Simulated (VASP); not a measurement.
# B16CN16O in VASP: further runs, part 2 of 3

VASP 6.6.1. Earlier steps stand in the parts before.

## (3) Single point, LDA

The input, INCAR:

```
SYSTEM = B16CN16O
PREC = Accurate ; ENCUT = 520
EDIFF = 1E-6 ; ISMEAR = -1
SIGMA = 0.05 ; LREAL = Auto
LASPH = .TRUE. ; NELM = 120
ALGO = Normal ; ISIF = 2
LWAVE = .FALSE. ; LCHARG = .FALSE.
NBANDS = 92 ; GGA_COMPAT = .FALSE.
NELMDL = -8
```

The input, KPOINTS:

```
Automatic mesh
0
G
  1 1 1
  0 0 0
```

The input, POSCAR:

```
B16CN16O
1.0
   10.0400000000      0.0000000000      0.0000000000
   -5.0200000000      8.6948950000      0.0000000000
    0.0000000000      0.0000000000     12.0000000000
B N C O
16 16 1 1
Direct
   -0.0049556915      0.0004688958      0.0790525000
   -0.0049409337      0.2504444274      0.0790079167
   -0.0049760599      0.5004536570      0.0790036667
   -0.0049994888      0.7504575961      0.0790081667
    0.2449327478      0.0004397983      0.0785107500
    0.2450753278      0.2504745601      0.0787869167
    0.2450397863      0.5004277797      0.0788380000
    0.2449982349      0.7504243582      0.0786584167
    0.4950236629      0.0003413497      0.0780929167
    0.4949116421      0.2505416109      0.0787862500
    0.4950046572      0.5004059278      0.0788113333
    0.4950502717      0.7504109020      0.0787519167
    0.7450668555      0.0004345078      0.0789535000
    0.7450637517      0.2504452325      0.0788345833
    0.7450047809      0.5005021912      0.0791835833
    0.7450397553      0.7504605864      0.0790463333
    0.1617107820      0.0837849106      0.0789045000
    0.1616973501      0.3337849393      0.0788885000
    0.1616824416      0.5837800226      0.0788649167
    0.1616838053      0.8337823516      0.0787805000
    0.4116922048      0.0837083139      0.0779597500
    0.4116826766      0.3338119667      0.0782423333
    0.4117023559      0.5837843930      0.0787820000
    0.4116945628      0.8337630299      0.0784179167
    0.6616590046      0.0837851406      0.0786970000
    0.6616667776      0.3337471010      0.0790870000
    0.6617026806      0.5837922137      0.0790629167
    0.6617041315      0.8337921274      0.0788870833
    0.9116956899      0.0837885909      0.0790349167
    0.9116845711      0.3337763136      0.0790009167
    0.9116709904      0.5837778375      0.0791169167
    0.9117017369      0.8337913224      0.0790439167
    0.5124180225      0.2002236945      0.3140850000
    0.5585917998      0.1239184602      0.3421495833
```

Potentials or basis: VASP PAW LDA potentials, release 64 (B, N, C, O).

Started as:

```console
> cat potpaw_LDA.64/B/POTCAR potpaw_LDA.64/N/POTCAR potpaw_LDA.64/C/POTCAR potpaw_LDA.64/O/POTCAR > POTCAR
> mpirun -np 1 vasp_gam > vasp.out
```

OUTCAR:

```text
SYSTEM = B16CN16O
   PREC = Accurate
   ENCUT = 520
   EDIFF = 1E-6
   ISMEAR = -1
   LREAL = Auto
   LASPH = .TRUE.
   NELM = 120
   ISIF = 2
   NELMDL = -8

 ion  position               nearest neighbor table
   1  0.995  0.000  0.079-  17 1.45  29 1.45  32 1.45
   2  0.995  0.250  0.079-  18 1.45  29 1.45  30 1.45
   3  0.995  0.500  0.079-  19 1.45  31 1.45  30 1.45
   4  0.995  0.750  0.079-  32 1.45  31 1.45  20 1.45
   5  0.245  0.000  0.079-  17 1.45  20 1.45  21 1.45
   6  0.245  0.250  0.079-  22 1.45  18 1.45  17 1.45
[... 24 lines left out ...]
  31  0.912  0.584  0.079-  15 1.45   3 1.45   4 1.45
  32  0.912  0.834  0.079-   4 1.45  16 1.45   1 1.45
  33  0.512  0.200  0.314-  34 1.13
  34  0.559  0.124  0.342-  33 1.13

  LATTYP: Found a hexagonal cell.
 ALAT       =    10.0400000000
 C/A-ratio  =     1.1952191235

  Lattice vectors:

 A1 = (  10.0400000000,   0.0000000000,   0.0000000000)
 A2 = (  -5.0200000000,   8.6948950000,   0.0000000000)
 A3 = (   0.0000000000,   0.0000000000,  12.0000000000)

Analysis of symmetry for initial positions (statically):
=====================================================================
 Subroutine PRICEL returns:
 Original cell was already a primitive cell.

 Routine SETGRP: Setting up the symmetry group for a
 hexagonal supercell.

 Subroutine GETGRP returns: Found  1 space group operations
 (whereof  1 operations were pure point group operations)
 out of a pool of 24 trial point group operations.

The static configuration has the point symmetry C_1 .

Analysis of symmetry for dynamics (positions and initial velocities):
=====================================================================
 Subroutine PRICEL returns:
 Original cell was already a primitive cell.

 Routine SETGRP: Setting up the symmetry group for a
 hexagonal supercell.

 Subroutine GETGRP returns: Found  1 space group operations
 (whereof  1 operations were pure point group operations)
 out of a pool of 24 trial point group operations.

The dynamic configuration has the point symmetry C_1 .

 Subroutine INISYM returns: Found  1 space group operations
 (whereof  1 operations are pure point group operations),
 and found     1 'primitive' translations

----------------------------------------------------------------------------------------

                                     Primitive cell

  volume of cell :    1047.5609

  direct lattice vectors                    reciprocal lattice vectors
    10.040000000  0.000000000  0.000000000     0.099601594  0.057505007  0.000000000
    -5.020000000  8.694895000  0.000000000     0.000000000  0.115010014  0.000000000
     0.000000000  0.000000000 12.000000000     0.000000000  0.000000000  0.083333333

  length of vectors
    10.040000000 10.039999953 12.000000000     0.115010014  0.115010014  0.083333333

  position of ions in fractional coordinates (direct lattice)
     0.995044308  0.000468896  0.079052500
     0.995059066  0.250444427  0.079007917
     0.995023940  0.500453657  0.079003667
     0.995000511  0.750457596  0.079008167
     0.244932748  0.000439798  0.078510750
     0.245075328  0.250474560  0.078786917
[... 26 lines left out ...]
     0.512418023  0.200223694  0.314085000
     0.558591800  0.123918460  0.342149583

  ion indices of the primitive-cell ions
   primitive index   ion index
                 1           1
                 2           2
                 3           3
                 4           4
                 5           5
                 6           6
[... 26 lines left out ...]
                33          33
                34          34

----------------------------------------------------------------------------------------

 KPOINTS: Automatic mesh

Automatic generation of k-mesh.
 Grid dimensions read from file:
 generate k-points for:    1    1    1

 Generating k-lattice:

  Cartesian coordinates                     Fractional coordinates (reciprocal lattice)
     0.099601594  0.057505007  0.000000000     1.000000000  0.000000000  0.000000000
     0.000000000  0.115010014  0.000000000     0.000000000  1.000000000  0.000000000
     0.000000000  0.000000000  0.083333333     0.000000000  0.000000000  1.000000000

  Length of vectors
     0.115010014  0.115010014  0.083333333

  Shift w.r.t. Gamma in fractional coordinates (k-lattice)
     0.000000000  0.000000000  0.000000000

 Subroutine IBZKPT returns following result:
 ===========================================

 Found      1 irreducible k-points:

 Following reciprocal coordinates:
            Coordinates               Weight
  0.000000  0.000000  0.000000      1.000000
   k-points           NKPTS =      1   k-points in BZ     NKDIM =      1   number of bands    NBANDS=     92
   number of dos      NEDOS =    301   number of ions     NIONS =     34
   total plane-waves  NPLWV = 576000
   dimension x,y,z NGX =    80 NGY =   80 NGZ =   90
   dimension x,y,z NGXF=   160 NGYF=  160 NGZF=  180
   ions per type =              16  16   1   1
   NGX,Y,Z   is equivalent  to a cutoff of  13.25, 13.25, 12.47 a.u.
   NGXF,Y,Z  is equivalent  to a cutoff of  26.49, 26.49, 24.94 a.u.
 SYSTEM =  B16CN16O
   PREC   = accura    normal or accurate (medium, high low for compatibility)
   ISTART =      0    job   : 0-new  1-cont  2-samecut
   ICHARG =      2    charge: 1-file 2-atom 10-const
   ISPIN  =      1    spin polarized calculation?
   LNONCOLLINEAR =      F non collinear calculations
   LSORBIT =      F    spin-orbit coupling
   LASPH  =      T    aspherical Exc in radial PAW
   ENCUT  =  520.0 eV  38.22 Ry    6.18 a.u.  18.67 18.67 22.31*2*pi/ulx,y,z
   NELM   =    120;   NELMIN=  2; NELMDL= -8     # of ELM steps
   EDIFF  = 0.1E-05   stopping-criterion for ELM
   LREAL  =      T    real-space projection
   EDIFFG = 0.1E-04   stopping-criterion for IOM
   NSW    =      0    number of steps for IOM
   IBRION =     -1    ionic relax: 0-MD 1-quasi-New 2-CG
   NFREE  =      0    steps in history (QN), initial steepest desc. (CG)
   ISIF   =      2    stress and relaxation
   ISYM   =      2    0-nonsym 1-usesym 2-fastsym
   POTIM  = 0.5000    time-step for ionic-motion
   TEBEG  =    0.0;   TEEND  =   0.0 temperature during run
   PSTRESS=    0.0 pullay stress
   NELECT =     138.0000    total number of electrons
   NUPDOWN=      -1.0000    fix difference up-down
   EMIN   =  10.00;   EMAX   =-10.00  energy-range for DOS
   EFERMI =   0.00;   METHOD = LEGACY
   ISMEAR =    -1;   SIGMA  =   0.05  broadening in eV -4-tet -1-fermi 0-gaus
   EFERMI_NEDOS =   21; number of points for ismear=-14 and -15
   IALGO  =     38    algorithm
   IMIX   =      4    mixing-type and parameters
     AMIX     =   0.40;   BMIX     =  1.00
     AMIX_MAG =   1.60;   BMIX_MAG =  1.00
  volume/ion in A,a.u.               =      30.81       207.92
  Fermi-wavevector in a.u.,A,eV,Ry     =   0.832993  1.574129  9.440778  0.693878
  Thomas-Fermi vector in A             =   1.946142
   LORBIT       =      0    0 simple, 1 ext, 2 COOP (PROOUT), +10 PAW based schemes
   GGA     = CA    functional components
   LHFCALC =     F    Hartree Fock is set to
   AEXX    =    0.0000 exact exchange contribution
   IVDW    =     0    specifies the selected vdW correction
   LEPSILON=     F    determine dielectric tensor
   LRPA    =     F    only Hartree local field effects (RPA)
 non-spin polarized calculation
  energy-cutoff  :      520.00
  volume of cell :     1047.56
 maximum number of plane-waves:     14138
 NGX is ok and might be reduce to    80
   NGX = 37   NGY = 37   NGZ = 45

 number of electron     138.0000015 magnetization

 Free energy of the ion-electron system (eV)
  ---------------------------------------------------
  ext. energy  EPLUGINS =         0.00000000
  ---------------------------------------------------
  free energy    TOTEN  =      -323.08576671 eV

  energy without entropy =     -323.08576671  energy(sigma->0) =     -323.08576671

 E-fermi :  -3.3523     XC(G=0):  -3.8884

 val. band max:       -4.6021329827   @ k =   0.0000   0.0000   0.0000
 cond. band min:       0.1610653046   @ k =   0.0000   0.0000   0.0000
 fundamental gap:      4.7631982873
 Fermi energy:        -3.3523475384

 k-point     1 :       0.0000    0.0000    0.0000
  band No.  band energies     occupation
      1     -26.9487      2.00000
      2     -21.1069      2.00000
      3     -19.9709      2.00000
      4     -19.9641      2.00000
      5     -19.9589      2.00000
      6     -19.9550      2.00000
[... 73 lines left out ...]
     80       1.9187      0.00000
     81       1.9792      0.00000
 [bands above 81 left out]

------------------------ aborting loop because EDIFF is reached ----------------------------------------

  FORCE on cell =-STRESS in cart. coord.  units (eV):
  Direction    XX          YY          ZZ          XY          YZ          ZX
  --------------------------------------------------------------------------------------
  -------------------------------------------------------------------------------------
  Total      -15.8523135    -16.1809326     -0.2188604     -0.5841002     -0.2033043      0.3043824
  in kB      -24.2450975    -24.7476993     -0.3347329     -0.8933438     -0.3109409      0.4655334
  external PRESSURE =     -16.4425099 kB  Pullay stress =       0.0000000 kB

 VOLUME and BASIS-vectors are now :
 -----------------------------------------------------------------------------
  energy-cutoff  :      520.00
  volume of cell :     1047.56
      direct lattice vectors                 reciprocal lattice vectors
    10.040000000  0.000000000  0.000000000     0.099601594  0.057505007  0.000000000
    -5.020000000  8.694895000  0.000000000     0.000000000  0.115010014  0.000000000
     0.000000000  0.000000000 12.000000000     0.000000000  0.000000000  0.083333333

 POSITION                                       TOTAL-FORCE (eV/Angst)
 -----------------------------------------------------------------------------------
      9.98789      0.00408      0.94863        -0.000619     -0.005489     -0.000176
      8.73316      2.17759      0.94810         0.002862      0.004320      0.000291
      7.47776      4.35139      0.94804         0.000969      0.002372      0.001691
      6.22251      6.52515      0.94810         0.002328     -0.005136      0.001298
      2.45692      0.00382      0.94213         0.007187     -0.009723      0.000123
      1.20317      2.17785      0.94544         0.014049      0.017898     -0.002621
[... 26 lines left out ...]
      4.13955      1.74092      3.76902        -0.874479      0.684684     -0.347536
      4.98619      1.07746      4.10579         0.877558     -0.678242      0.345133
 -----------------------------------------------------------------------------------
    total drift:                                0.003870     -0.026760     -0.001228

  FREE ENERGIE OF THE ION-ELECTRON SYSTEM (eV)
  ---------------------------------------------------
  free  energy   TOTEN  =      -323.0857667087 eV

  energy  without entropy=     -323.0857667086  energy(sigma->0) =     -323.08576671
```

Run time: 9.3 min. Hardware: 1 thread of Intel Xeon 8481C, shared host; peak memory 0.75 GiB.

What came out:

| Item | Value |
| --- | --- |
| Free energy | -323.0858 eV |
| Largest force | 1.164 eV/Å |
| Band gap on the k mesh | 4.76 eV |

Forces on the atoms (eV/Å):
```
B   -0.001 -0.005  0.000
B    0.003  0.004  0.000
B    0.001  0.002  0.002
B    0.002 -0.005  0.001
B    0.007 -0.010  0.000
B    0.014  0.018 -0.003
B    0.004  0.004  0.001
B    0.005 -0.002  0.002
B    0.004 -0.005  0.003
B   -0.015  0.010  0.003
B   -0.001 -0.012  0.004
B   -0.001 -0.006  0.000
B   -0.004 -0.007  0.000
B    0.000  0.000 -0.005
B    0.002  0.006  0.004
B   -0.003 -0.008  0.001
N   -0.005 -0.004  0.001
N   -0.005 -0.005  0.001
N   -0.002  0.001 -0.002
N   -0.004  0.004 -0.003
N   -0.008  0.003  0.006
N   -0.009 -0.004 -0.011
N   -0.003  0.003  0.001
N   -0.003  0.003  0.001
N    0.002  0.001  0.003
N    0.013 -0.004 -0.011
N    0.003  0.004  0.000
N    0.002  0.005  0.000
N    0.001  0.000  0.001
N   -0.001 -0.001  0.001
N   -0.001 -0.001  0.000
N    0.001  0.006  0.001
C   -0.874  0.685 -0.348
O    0.878 -0.678  0.345
```

Caveat: the k points lie up to 0.72 Å⁻¹ apart; there is no dipole correction, which matters where the two faces differ.

(Continued in part 3 of 3.)
